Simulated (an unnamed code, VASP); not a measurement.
# TiC3 in VASP and in the unnamed code

```xyz
4
Lattice="3.2066 1.8513 0.9868 -3.2066 1.8513 0.9868 0.0000 -3.7027 0.9868" Properties=species:S:1:pos:R:3 pbc="T T T"
Ti    0.0000    0.0000   -0.4525
C     1.4319   -0.8267    1.1612
C     0.0000    1.6534    1.1612
C    -1.4319   -0.8267    1.1612
```

Change from the starting cell: species swapped into the AgTe3 type (R3m, No. 160).

Alike in both runs: functional PBE; k mesh 6 × 6 × 6; occupations gaussian, width 0.2 eV; no spin polarisation.

The unnamed code relaxed the structure, and its values are those at the end. VASP's run is a single point on that final structure, the one shown.

|  | VASP | unnamed code |
| --- | --- | --- |
| version | VASP 6.6.1 | unnamed code |
| potentials or method | VASP PAW PBE potentials, release 64 (Ti_sv, C) | scalar-relativistic, plane waves, PAW |
| plane-wave cutoff (eV) | 600 | 420 |
| valence electrons in the cell | 24 | 24 |

VASP gave:

```
gap on the k mesh at the Fermi level (eV) : none
pressure (GPa)                            : 0.2
rms of the force components (eV/Å)        : 0.019
```

What did the unnamed code give for the same quantities?

gap on the k mesh at the Fermi level (eV): none; pressure (GPa): 0.2; rms of the force components (eV/Å): 0.016.

A gap of «none» marks a metal or a gap that the smearing closes. With one functional, cell and mesh, what is left measures potentials, basis and numerics.

The k mesh is coarse, so the values compare programs but aren't converged.

Cost of the runs:

- unnamed code: 12 s of wall time on 1 thread of an AMD EPYC 9R45 (Zen 5), started by `dft run input.yaml --threads 1 --pin off --max-ram 2560MiB --backend cpu --events-out ev --progress --plain --runs-dir out`.

Each time is that of a single run on a host shared with other jobs, which can slow it. The unnamed code's time covers its whole relaxation, of 13 steps. The unnamed code was a development build. These times show the scale of the cost.
